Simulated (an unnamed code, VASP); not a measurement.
**P: VASP beside the unnamed code**

```
CELL_PARAMETERS angstrom
1.62547 -5.39118 0.00000
1.62547 5.39118 0.00000
0.00000 0.00000 4.48223
ATOMIC_POSITIONS crystal
P 0.90414 0.09586 0.58882
P 0.09586 0.90414 0.41118
P 0.59586 0.40414 0.08882
P 0.40414 0.59586 0.91118
```

Alike in both runs: task single point; functional r2SCAN; k mesh 8 × 8 × 6; occupations fermi-dirac, width 0.05 eV; no spin polarisation.

```csv
,VASP,unnamed code
version,VASP 6.6.1,unnamed code
potentials or method,"VASP PAW PBE potentials, release 64 (P)",unnamed-code PAW
plane-wave cutoff (eV),520,500
valence electrons in the cell,20,20
```

|  | VASP | unnamed code | unnamed code less VASP |
| --- | --- | --- | --- |
| gap on the k mesh at the Fermi level (eV) | 0.19 | 0.17 | -0.019 |
| least direct gap on the mesh (eV) | 0.19 | 0.17 | -0.019 |
| pressure (GPa) | 3.5 | 4.2 | +0.74 |
| traceless stress, the component that is largest in VASP (GPa) | 0.87 | 0.93 | +0.060 |
| rms of the force components (eV/Å) | 0.198 | 0.261 | +0.0629 |

VASP's potentials were made for PBE, not for r2SCAN. Atom by atom the forces differ by 0.064 eV/Å (rms over components). With one functional, cell and mesh, what is left measures potentials, basis and numerics.

Cost of the runs:

|  | VASP | unnamed code |
| --- | --- | --- |
| wall time | not given | 8.2 s |
| run on | 1 core | 2 threads |
| processor | AMD EPYC 9R45 (Zen 5) | Arm Neoverse V1 |
| launch command | `mpirun -np 1 vasp_std > vasp.out` | `dft run input.yaml --threads 2 --pin off --max-ram 5632MiB --backend cpu --events-out ev --progress --plain --runs-dir out` |

Each run was timed once on a shared host, so it is rough. A run may also have computed things that aren't shown. The unnamed code was a development build. These times show the scale of the cost.
